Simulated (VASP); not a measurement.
# Ti3GePt (Pm-3m) in VASP: a series of runs, part 2 of 2

VASP 6.6.1. The steps go on from the part before.

**3. Single point, PBE**

This run uses another cell than the first one, of 21.82 Å³/atom.

Contents of INCAR:

```
SYSTEM = Ti3GePt
PREC = Accurate ; ENCUT = 520
EDIFF = 1E-6 ; ISMEAR = 0
SIGMA = 0.1 ; LREAL = .False.
LASPH = .True. ; NELM = 100
ALGO = Normal ; ISIF = 2
LWAVE = .False. ; LCHARG = .True.
GGA = PE ; LELF = .True.
LVHAR = .True. ; NBANDS = 38
```

Contents of KPOINTS:

```
regular mesh
0
Gamma
  4 4 4
  0 0 0
```

Contents of POSCAR:

```
Ti3GePt
1.0
    4.7779735209      0.0000000000      0.0000000000
    0.0000000000      4.7779735209      0.0000000000
    0.0000000000      0.0000000000      4.7779735209
Ti Ge Pt
3 1 1
Direct
    0.5000000000      0.0000000000      0.5000000000
    0.0000000000      0.5000000000      0.5000000000
    0.5000000000      0.5000000000      0.0000000000
    0.0000000000      0.0000000000      0.0000000000
    0.5000000000      0.5000000000      0.5000000000
```

Potentials or basis: VASP PAW PBE potentials, release 64 (Ti_sv, Ge_d, Pt).

Launch:

```bash
cat potpaw_PBE.64/Ti_sv/POTCAR potpaw_PBE.64/Ge_d/POTCAR potpaw_PBE.64/Pt/POTCAR > POTCAR
mpirun -np 1 vasp_std > vasp.out
```

OUTCAR:

```text
SYSTEM = Ti3GePt
   PREC = Accurate
   ENCUT = 520
   EDIFF = 1E-6
   ISMEAR = 0
   LREAL = .False.
   LASPH = .True.
   NELM = 100
   ISIF = 2
   GGA = PE

 ion  position               nearest neighbor table
   1  0.500  0.000  0.500-   5 2.39   5 2.39
   2  0.000  0.500  0.500-   5 2.39   5 2.39
   3  0.500  0.500  0.000-   5 2.39   5 2.39
   4  0.000  0.000  0.000-
   5  0.500  0.500  0.500-   1 2.39   2 2.39   3 2.39   3 2.39   1 2.39   2 2.39

  LATTYP: Found a simple cubic cell.
 ALAT       =     4.7779735209

  Lattice vectors:

 A1 = (   4.7779735209,   0.0000000000,   0.0000000000)
 A2 = (   0.0000000000,   4.7779735209,   0.0000000000)
 A3 = (   0.0000000000,   0.0000000000,   4.7779735209)

Analysis of symmetry for initial positions (statically):
=====================================================================
 Subroutine PRICEL returns:
 Original cell was already a primitive cell.

 Routine SETGRP: Setting up the symmetry group for a
 simple cubic supercell.

 Subroutine GETGRP returns: Found 48 space group operations
 (whereof 48 operations were pure point group operations)
 out of a pool of 48 trial point group operations.

The static configuration has the point symmetry O_h .

Analysis of symmetry for dynamics (positions and initial velocities):
=====================================================================
 Subroutine PRICEL returns:
 Original cell was already a primitive cell.

 Routine SETGRP: Setting up the symmetry group for a
 simple cubic supercell.

 Subroutine GETGRP returns: Found 48 space group operations
 (whereof 48 operations were pure point group operations)
 out of a pool of 48 trial point group operations.

The dynamic configuration has the point symmetry O_h .

 Subroutine INISYM returns: Found 48 space group operations
 (whereof 48 operations are pure point group operations),
 and found     1 'primitive' translations

----------------------------------------------------------------------------------------

                                     Primitive cell

  volume of cell :     109.0765

  direct lattice vectors                    reciprocal lattice vectors
     4.777973521  0.000000000  0.000000000     0.209293751  0.000000000  0.000000000
     0.000000000  4.777973521  0.000000000     0.000000000  0.209293751  0.000000000
     0.000000000  0.000000000  4.777973521     0.000000000  0.000000000  0.209293751

  length of vectors
     4.777973521  4.777973521  4.777973521     0.209293751  0.209293751  0.209293751

  position of ions in fractional coordinates (direct lattice)
     0.500000000  0.000000000  0.500000000
     0.000000000  0.500000000  0.500000000
     0.500000000  0.500000000  0.000000000
     0.000000000  0.000000000  0.000000000
     0.500000000  0.500000000  0.500000000

  ion indices of the primitive-cell ions
   primitive index   ion index
                 1           1
                 2           2
                 3           3
                 4           4
                 5           5

[... 21 lines left out ...]
 Subroutine IBZKPT returns following result:
 ===========================================

 Found     10 irreducible k-points:

 Following reciprocal coordinates:
            Coordinates               Weight
  0.000000  0.000000  0.000000      1.000000
  0.250000  0.000000  0.000000      6.000000
  0.500000  0.000000  0.000000      3.000000
  0.250000  0.250000  0.000000     12.000000
  0.500000  0.250000  0.000000     12.000000
  0.500000  0.500000  0.000000      3.000000
  0.250000  0.250000  0.250000      8.000000
  0.500000  0.250000  0.250000     12.000000
  0.500000  0.500000  0.250000      6.000000
  0.500000  0.500000  0.500000      1.000000
   k-points           NKPTS =     10   k-points in BZ     NKDIM =     10   number of bands    NBANDS=     38
   number of dos      NEDOS =    301   number of ions     NIONS =      5
   total plane-waves  NPLWV =  46656
   dimension x,y,z NGX =    36 NGY =   36 NGZ =   36
   dimension x,y,z NGXF=    72 NGYF=   72 NGZF=   72
   ions per type =               3   1   1
   NGX,Y,Z   is equivalent  to a cutoff of  12.53, 12.53, 12.53 a.u.
   NGXF,Y,Z  is equivalent  to a cutoff of  25.05, 25.05, 25.05 a.u.
 SYSTEM =  Ti3GePt
   PREC   = accura    normal or accurate (medium, high low for compatibility)
   ISTART =      0    job   : 0-new  1-cont  2-samecut
   ICHARG =      2    charge: 1-file 2-atom 10-const
   ISPIN  =      1    spin polarized calculation?
   LNONCOLLINEAR =      F non collinear calculations
   LSORBIT =      F    spin-orbit coupling
   LASPH  =      T    aspherical Exc in radial PAW
   ENCUT  =  520.0 eV  38.22 Ry    6.18 a.u.   8.88  8.88  8.88*2*pi/ulx,y,z
   NELM   =    100;   NELMIN=  2; NELMDL= -5     # of ELM steps
   EDIFF  = 0.1E-05   stopping-criterion for ELM
   LREAL  =      F    real-space projection
   EDIFFG = 0.1E-04   stopping-criterion for IOM
   NSW    =      0    number of steps for IOM
   IBRION =     -1    ionic relax: 0-MD 1-quasi-New 2-CG
   NFREE  =      0    steps in history (QN), initial steepest desc. (CG)
   ISIF   =      2    stress and relaxation
   ISYM   =      2    0-nonsym 1-usesym 2-fastsym
   POTIM  = 0.5000    time-step for ionic-motion
   TEBEG  =    0.0;   TEEND  =   0.0 temperature during run
   PSTRESS=    0.0 pullay stress
   NELECT =      60.0000    total number of electrons
   NUPDOWN=      -1.0000    fix difference up-down
   EMIN   =  10.00;   EMAX   =-10.00  energy-range for DOS
   EFERMI =   0.00;   METHOD = LEGACY
   ISMEAR =     0;   SIGMA  =   0.10  broadening in eV -4-tet -1-fermi 0-gaus
   EFERMI_NEDOS =   21; number of points for ismear=-14 and -15
   IALGO  =     38    algorithm
   IMIX   =      4    mixing-type and parameters
     AMIX     =   0.40;   BMIX     =  1.00
     AMIX_MAG =   1.60;   BMIX_MAG =  1.00
  volume/ion in A,a.u.               =      21.82       147.22
  Fermi-wavevector in a.u.,A,eV,Ry     =   1.341369  2.534819 24.480555  1.799270
  Thomas-Fermi vector in A             =   2.469608
   LORBIT       =      0    0 simple, 1 ext, 2 COOP (PROOUT), +10 PAW based schemes
   GGA     = PE    functional components
   LHFCALC =     F    Hartree Fock is set to
   AEXX    =    0.0000 exact exchange contribution
   IVDW    =     0    specifies the selected vdW correction
   LEPSILON=     F    determine dielectric tensor
   LRPA    =     F    only Hartree local field effects (RPA)
 non-spin polarized calculation
 Gauss-broadening in eV      SIGMA  =   0.10
  energy-cutoff  :      520.00
  volume of cell :      109.08
 maximum number of plane-waves:      3016
 NGX is ok and might be reduce to    36

 number of electron      59.9999983 magnetization

 Free energy of the ion-electron system (eV)
  ---------------------------------------------------
  ext. energy  EPLUGINS =         0.00000000
  ---------------------------------------------------
  free energy    TOTEN  =       -32.89499463 eV

  energy without entropy =      -32.88142571  energy(sigma->0) =      -32.88821017

 E-fermi :   6.2633     XC(G=0): -10.4796

 val. band max:        6.0782317130   @ k =   0.2500   0.0000   0.0000
 cond. band min:       6.2704301280   @ k =   0.5000   0.5000   0.5000
 fundamental gap:      0.1921984151
 Fermi energy:         6.2633216022

 k-point     1 :       0.0000    0.0000    0.0000
  band No.  band energies     occupation
      1     -51.3417      2.00000
      2     -51.3249      2.00000
      3     -51.3249      2.00000
      4     -27.6231      2.00000
      5     -27.6231      2.00000
      6     -27.6231      2.00000
[... 399 lines left out ...]
     37       6.8726      0.00000
     38       7.3498      0.00000

------------------------ aborting loop because EDIFF is reached ----------------------------------------

  FORCE on cell =-STRESS in cart. coord.  units (eV):
  Direction    XX          YY          ZZ          XY          YZ          ZX
  --------------------------------------------------------------------------------------
  -------------------------------------------------------------------------------------
  Total        0.0229004      0.0229004      0.0229004      0.0000000      0.0000000      0.0000000
  in kB        0.3363745      0.3363745      0.3363745      0.0000000      0.0000000      0.0000000
  external PRESSURE =       0.3363745 kB  Pullay stress =       0.0000000 kB

 VOLUME and BASIS-vectors are now :
 -----------------------------------------------------------------------------
  energy-cutoff  :      520.00
  volume of cell :      109.08
      direct lattice vectors                 reciprocal lattice vectors
     4.777973521  0.000000000  0.000000000     0.209293751  0.000000000  0.000000000
     0.000000000  4.777973521  0.000000000     0.000000000  0.209293751  0.000000000
     0.000000000  0.000000000  4.777973521     0.000000000  0.000000000  0.209293751

 POSITION                                       TOTAL-FORCE (eV/Angst)
 -----------------------------------------------------------------------------------
      2.38899      0.00000      2.38899         0.000000      0.000000      0.000000
      0.00000      2.38899      2.38899         0.000000      0.000000      0.000000
      2.38899      2.38899      0.00000         0.000000      0.000000      0.000000
      0.00000      0.00000      0.00000         0.000000      0.000000      0.000000
      2.38899      2.38899      2.38899         0.000000      0.000000      0.000000
 -----------------------------------------------------------------------------------
    total drift:                                0.000000      0.000000      0.000000

  FREE ENERGIE OF THE ION-ELECTRON SYSTEM (eV)
  ---------------------------------------------------
  free  energy   TOTEN  =       -32.8949946315 eV

  energy  without entropy=      -32.8814257088  energy(sigma->0) =      -32.88821017
```

stdout:

```text
POSCAR found type information on POSCAR TiGePt
 POSCAR found :  3 types and       5 ions
 scaLAPACK will be used
 LDA part: xc-table for (Slater+PW92), standard interpolation
 POSCAR, INCAR and KPOINTS ok, starting setup
 FFT: planning ... GRIDC
 FFT: planning ... GRID_SOFT
 FFT: planning ... GRID
 WAVECAR not read
 entering main loop
```

Run time: 78 s. Hardware: 1 thread of Intel Xeon Platinum 8375C at 2.90GHz (Ice Lake), shared host; peak memory 0.21 GiB.

Results:

| Property | Result |
| --- | --- |
| Free energy | -32.8950 eV |
| Pressure | 0.0 GPa |
| Band gap on the k mesh | zero (bands 30 and 31 overlap by 0.66 eV) |

Caveat: spin-orbit coupling is left out, which moves the levels of the heavy elements.

**4. Relaxation of cell and atoms, PBE**

Contents of INCAR:

```
SYSTEM = Ti3GePt
PREC = Accurate
ENCUT = 600
EDIFF = 1E-7
ISMEAR = 0
SIGMA = 0.1
LREAL = .FALSE.
LASPH = .TRUE.
NELM = 60
ALGO = Normal
ISIF = 3
LWAVE = .FALSE.
LCHARG = .FALSE.
GGA = PE
IBRION = 2
NSW = 90
EDIFFG = -0.04
```

Contents of KPOINTS:

```
regular mesh
0
G
  4 4 4
  0 0 0
```

POSCAR: that of step 3 with these lines changed.

```diff
@@ -2,5 +2,5 @@
 1.0
-    4.7779735209      0.0000000000      0.0000000000
-    0.0000000000      4.7779735209      0.0000000000
-    0.0000000000      0.0000000000      4.7779735209
+    4.2190345900      0.0000000000      0.0000000000
+    0.0000000000      4.2190345900      0.0000000000
+    0.0000000000      0.0000000000      4.2190345900
 Ti Ge Pt
```

Launch:

```bash
cat potpaw_PBE.64/Ti_sv/POTCAR potpaw_PBE.64/Ge_d/POTCAR potpaw_PBE.64/Pt/POTCAR > POTCAR
mpirun -np 1 vasp_std > vasp.out
```

Wall time 4 min (1 thread of Intel Xeon Platinum 8375C at 2.90GHz (Ice Lake), shared host); peak memory 0.23 GiB.

The run converged. Its results:

| Quantity | Value |
| --- | --- |
| Free energy | -32.8774 eV |
| Relaxed volume | 21.79 Å³/atom |
| Relaxed cell | a = 4.776 Å, b = 4.776 Å, c = 4.776 Å, α = 90.00°, β = 90.00°, γ = 90.00° |
| Space group after relaxing (to 0.1 Å) | Pm-3m (No. 221) |
| Energy gained by relaxing | 1186.9 meV/atom |
| Ionic steps | 5 |
| Pressure after relaxing | 0.0 GPa |
| Band gap on the k mesh | zero (bands 30 and 31 overlap by 0.67 eV) |

Step by step:
| step | energy change (eV) | largest force (eV/Å) | pressure (GPa) | volume (Å³) |
| --- | --- | --- | --- | --- |
| 1 | 0.0000 | 0.0000 | 76.33 | 75.10 |
| 2 | -0.0578 | 0.0000 | -15.87 | 182.81 |
| 3 | -5.8879 | 0.0000 | -3.40 | 113.25 |
| 4 | -5.9282 | 0.0000 | -1.30 | 110.53 |
| 5 | -5.9345 | 0.0000 | 0.03 | 108.97 |

Final structure:
```xyz
5
Lattice="4.7765 0.0000 0.0000 0.0000 4.7765 0.0000 0.0000 0.0000 4.7765" Properties=species:S:1:pos:R:3 pbc="T T T"
Ti    2.3882    0.0000    2.3882
Ti    0.0000    2.3882    2.3882
Ti    2.3882    2.3882    0.0000
Ge    0.0000    0.0000    0.0000
Pt    2.3882    2.3882    2.3882
```

Levels at points of the mesh, in eV from the Fermi level:
| k point | band 28 | band 29 | band 30 | band 31 | band 32 | band 33 |
| --- | --- | --- | --- | --- | --- | --- |
| (0.00, 0.00, 0.00) | -0.83 | -0.83 | 0.39 | 0.60 | 0.60 | 0.60 |
| (0.50, 0.00, 0.00) | -0.71 | -0.60 | -0.60 | -0.27 | 0.48 | 0.56 |
| (0.50, 0.50, 0.00) | -1.09 | -0.75 | -0.75 | 0.30 | 0.30 | 0.79 |
| (0.50, 0.50, 0.50) | -1.18 | -1.18 | -1.18 | 0.01 | 0.01 | 0.01 |

Caveat: the k points lie up to 0.33 Å⁻¹ apart in the final cell, too coarse for converged energies and pressures of a metal; the volume moved by over 15 % at a fixed basis, so the end points are rough; spin-orbit coupling is left out, which moves the levels of the heavy elements.

**5. Relaxation of cell and atoms, PBE**

This run uses another cell than the first one, of 21.82 Å³/atom.

Contents of INCAR:

```
SYSTEM = Ti3GePt
PREC = Accurate ; ENCUT = 600
EDIFF = 1E-6 ; ISMEAR = 0
SIGMA = 0.1 ; LREAL = .False.
LASPH = .True. ; NELM = 60
ALGO = Fast ; ISIF = 3
LWAVE = .False. ; LCHARG = .False.
GGA = PE ; IBRION = 2
NSW = 100 ; EDIFFG = -0.01
```

Contents of KPOINTS:

```
Automatic mesh
0
Gamma
  8 8 8
  0 0 0
```

POSCAR: that of step 4 with these lines changed.

```diff
@@ -2,5 +2,5 @@
 1.0
-    4.2190345900      0.0000000000      0.0000000000
-    0.0000000000      4.2190345900      0.0000000000
-    0.0000000000      0.0000000000      4.2190345900
+    4.7779735209      0.0000000000      0.0000000000
+    0.0000000000      4.7779735209      0.0000000000
+    0.0000000000      0.0000000000      4.7779735209
 Ti Ge Pt
```

Launch:

```bash
cat potpaw_PBE.64/Ti_sv/POTCAR potpaw_PBE.64/Ge_d/POTCAR potpaw_PBE.64/Pt/POTCAR > POTCAR
mpirun -np 1 vasp_std > vasp.out
```

Run time: 23 min. Hardware: 1 thread of Intel Xeon Platinum 8375C at 2.90GHz (Ice Lake), shared host; peak memory 0.37 GiB.

Results (log left out):

```yaml
Free_energy: -32.8842 eV
Relaxed_volume: 21.85 Å³/atom
Relaxed_cell: a = 4.781 Å, b = 4.781 Å, c = 4.781 Å, α = 90.00°, β = 90.00°, γ = 90.00°
Space_group_after_relaxing_to_0.1_Å: Pm-3m (No. 221)
Energy_gained_by_relaxing: 0.0 meV/atom
Ionic_steps: 3
Pressure_after_relaxing: 0.1 GPa
Band_gap_on_the_k_mesh: zero (bands 30 and 31 overlap by 0.85 eV)
```

Final structure:
```
Ti Ge Pt
1.0
     4.78078    0.00000    0.00000
     0.00000    4.78078    0.00000
     0.00000    0.00000    4.78078
Ti Ge Pt
3 1 1
Direct
  0.50000 0.00000 0.50000
  0.00000 0.50000 0.50000
  0.50000 0.50000 0.00000
  0.00000 0.00000 0.00000
  0.50000 0.50000 0.50000
```

Levels at points of the mesh, in eV from the Fermi level:
| k point | band 27 | band 28 | band 29 | band 30 | band 31 | band 32 | band 33 | band 34 |
| --- | --- | --- | --- | --- | --- | --- | --- | --- |
| (0.00, 0.00, 0.00) | -0.82 | -0.82 | -0.82 | 0.39 | 0.61 | 0.61 | 0.61 | 1.67 |
| (0.50, 0.00, 0.00) | -0.70 | -0.70 | -0.59 | -0.59 | -0.26 | 0.49 | 0.57 | 0.62 |
| (0.50, 0.50, 0.00) | -1.43 | -1.08 | -0.74 | -0.74 | 0.31 | 0.38 | 0.81 | 0.86 |
| (0.50, 0.50, 0.50) | -2.40 | -1.17 | -1.17 | -1.17 | 0.02 | 0.02 | 0.02 | 0.35 |

Caveat: spin-orbit coupling is left out, which moves the levels of the heavy elements.

**6. Single point, PBE, collinear spin**

This run uses another cell than the first one, of 21.82 Å³/atom.

Contents of INCAR:

```
ALGO = Normal ; EDIFF = 1E-6
ENCUT = 500 ; GGA = PE
GGA_COMPAT = F ; ISIF = 2
ISMEAR = 0 ; ISPIN = 2
LASPH = T ; LCHARG = F
LMAXMIX = 4 ; LORBIT = 11
LREAL = F ; LWAVE = F
MAGMOM = 1 1 1 0 0 ; NBANDS = 42
NELM = 200 ; PREC = Accurate
SIGMA = 0.1
```

Contents of KPOINTS:

```
k-points
0
Gamma
  4 4 4
```

POSCAR is that of step 5.

Potentials or basis: VASP PAW PBE potentials, release 64 (Ti_sv, Ge_d, Pt).

Launch:

```bash
cat potpaw_PBE.64/Ti_sv/POTCAR potpaw_PBE.64/Ge_d/POTCAR potpaw_PBE.64/Pt/POTCAR > POTCAR
mpirun -np 1 vasp_std > vasp.out
```

It took 2 min on 1 thread of Intel Xeon 8481C, shared host; peak memory 0.28 GiB.

It converged, with:

```yaml
Free_energy: -32.8947 eV
Pressure: 0.0 GPa
Band_gap_on_the_k_mesh: zero (filled and empty bands overlap)
Net_moment: 0.00 μB per cell
Valence_electrons_inside_the_program's_atomic_spheres: Ti 10.17; Ge 12.07; Pt 9.98
```

Levels at points of the mesh, in eV from the Fermi level:
Spin up:
| k point | band 27 | band 28 | band 29 | band 30 | band 31 | band 32 | band 33 | band 34 |
| --- | --- | --- | --- | --- | --- | --- | --- | --- |
| (0.00, 0.00, 0.00) | -0.83 | -0.83 | -0.83 | 0.39 | 0.60 | 0.60 | 0.60 | 1.67 |
| (0.50, 0.00, 0.00) | -0.71 | -0.71 | -0.60 | -0.60 | -0.27 | 0.48 | 0.56 | 0.61 |
| (0.50, 0.50, 0.00) | -1.45 | -1.09 | -0.75 | -0.75 | 0.30 | 0.30 | 0.79 | 0.79 |
| (0.50, 0.50, 0.50) | -2.41 | -1.18 | -1.18 | -1.18 | 0.01 | 0.01 | 0.01 | 0.35 |
Spin down:
```csv
k point,band 28,band 29,band 30,band 31,band 32,band 33
"(0.00, 0.00, 0.00)",-0.83,-0.83,0.39,0.60,0.60,0.60
"(0.50, 0.00, 0.00)",-0.71,-0.60,-0.60,-0.27,0.48,0.56
"(0.50, 0.50, 0.00)",-1.09,-0.75,-0.75,0.30,0.30,0.79
"(0.50, 0.50, 0.50)",-1.18,-1.18,-1.18,0.01,0.01,0.01
```

Caveat: spin-orbit coupling is left out, which moves the levels of the heavy elements.

**7. Summary**

| task | spin | cell | k mesh | cutoff (eV) | gap on the mesh (eV) | pressure (GPa) | relaxed volume (Å³/atom) |
| --- | --- | --- | --- | --- | --- | --- | --- |
| single point | off | a = 4.219 Å, 5 atoms | 4 × 4 × 4 | 520 | none | 76.3 | - |
| single point | off | a = 4.778 Å, 5 atoms | 4 × 4 × 4 | 520 | none | 0.0 | - |
| relaxation of cell and atoms | off | relaxed from a = 4.219 Å, 5 atoms | 4 × 4 × 4 | 600 | none | 0.0 | 21.79 |
| relaxation of cell and atoms | off | relaxed from a = 4.778 Å, 5 atoms | 8 × 8 × 8 | 600 | none | 0.1 | 21.85 |
| single point | collinear | a = 4.778 Å, 5 atoms | 4 × 4 × 4 | 500 | none | 0.0 | - |

Alike in all rows: level PBE; potentials or basis VASP PAW PBE potentials, release 64 (Ti_sv, Ge_d, Pt); smearing gaussian 0.1 eV.

Caveats: some runs use coarse meshes; spin-orbit coupling is left out, which moves the levels of the heavy elements; the volume moved by over 15 % at a fixed basis, so the end points are rough (at least some runs).

Absolute energies hang on the potentials; compare differences alone.

The gap in the log of VASP goes by the Fermi energy; the results here count the filled bands.